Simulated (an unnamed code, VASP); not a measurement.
# ScAl5N6 in VASP and in the unnamed code

File INCAR:

```
SYSTEM = ScAl5N6
PREC = Accurate
ENCUT = 600
EDIFF = 1E-7
ISMEAR = 0
SIGMA = 0.1
LREAL = .False.
LASPH = .True.
NELM = 120
ALGO = Normal
ISIF = 3
LWAVE = .False.
LCHARG = .False.
GGA = PE
IBRION = 2
NSW = 90
EDIFFG = -0.04
GGA_COMPAT = .False.
NELMIN = 4
```

File KPOINTS:

```
regular mesh
0
Gamma
  6 6 2
  0 0 0
```

Contents of POSCAR:

```
ScAl5N6
1.0
    3.3412771400      0.0000000000      0.0000000000
    0.0000000000      3.3412771400      0.0000000000
    0.0000000000      0.0000000000     14.1758383400
Sc Al N
1 5 6
Direct
    0.5000000000      0.5000000000      0.5000000000
    0.0000000000      0.0000000000      0.6666666700
    0.5000000000      0.5000000000      0.8333333300
    0.0000000000      0.0000000000      0.0000000000
    0.5000000000      0.5000000000      0.1666666700
    0.0000000000      0.0000000000      0.3333333300
    0.0000000000      0.0000000000      0.8333333300
    0.5000000000      0.5000000000      0.0000000000
    0.0000000000      0.0000000000      0.1666666700
    0.5000000000      0.5000000000      0.3333333300
    0.0000000000      0.0000000000      0.5000000000
    0.5000000000      0.5000000000      0.6666666700
```

Input for the unnamed code:

```yaml
crystal:
  lattice:
    - [3.34127714, 0.0, 0.0]
    - [0.0, 3.34127714, 0.0]
    - [0.0, 0.0, 14.17583834]
  atoms:
    - { symbol: Sc, position: [0.5, 0.5, 0.5] }
    - { symbol: Al, position: [0.0, 0.0, 0.66666667] }
    - { symbol: Al, position: [0.5, 0.5, 0.83333333] }
    - { symbol: Al, position: [0.0, 0.0, 0.0] }
    - { symbol: Al, position: [0.5, 0.5, 0.16666667] }
    - { symbol: Al, position: [0.0, 0.0, 0.33333333] }
    - { symbol: "N", position: [0.0, 0.0, 0.83333333] }
    - { symbol: "N", position: [0.5, 0.5, 0.0] }
    - { symbol: "N", position: [0.0, 0.0, 0.16666667] }
    - { symbol: "N", position: [0.5, 0.5, 0.33333333] }
    - { symbol: "N", position: [0.0, 0.0, 0.5] }
    - { symbol: "N", position: [0.5, 0.5, 0.66666667] }
basis:
  ecutwfc: 420
kpoints:
  mp_grid: { grid: [6, 6, 2] }
hamiltonian:
  xc: pbe
scf:
  occupations: { method: gaussian, width: 0.1 }
  lower_state_search: "off"
output:
  forces: true
  stress: true
  eigenvalues: true
relax:
  adjacent_minimum: "off"
  f_tol: 0.04
  max_steps: 70
  cell: { stress_tol: 0.4 }
```

Alike in both runs: task relaxation of cell and atoms; functional PBE; k mesh 6 × 6 × 2; occupations gaussian, width 0.1 eV; no spin polarisation.

|  | VASP | unnamed code |
| --- | --- | --- |
| version | VASP 6.6.1 | unnamed code |
| potentials or method | VASP PAW PBE potentials, release 64 (Sc_sv, Al, N) | scalar-relativistic, plane waves, PAW |
| plane-wave cutoff (eV) | 600 | 420 |
| valence electrons in the cell | 56 | 56 |

|  | VASP | unnamed code | unnamed code less VASP |
| --- | --- | --- | --- |
| gap on the k mesh at the Fermi level, each at its own relaxed structure (eV) | 0.70 | 0.72 | +0.028 |
| relaxed volume (Å³/atom) | 9.05 | 9.05 | -0.005 |
| relaxed length of the cell vector where the two differ most in proportion (Å) | 2.962 | 2.961 | -0.0012 |

Noted on VASP's run: the volume moved by over 15 %.

Run times:

- unnamed code: 150 s of wall time on 1 thread of an Intel Xeon at 2.5 GHz (Skylake/Cascade Lake), started by `dft run input.yaml --threads 1 --pin off --max-ram 2560MiB --backend cpu --events-out ev --progress --plain --runs-dir out`.

Each time is that of a single run on a shared host, so it is rough. The unnamed code's time covers its whole relaxation, of 9 steps. The unnamed code was a development build. These times show the scale of the cost.
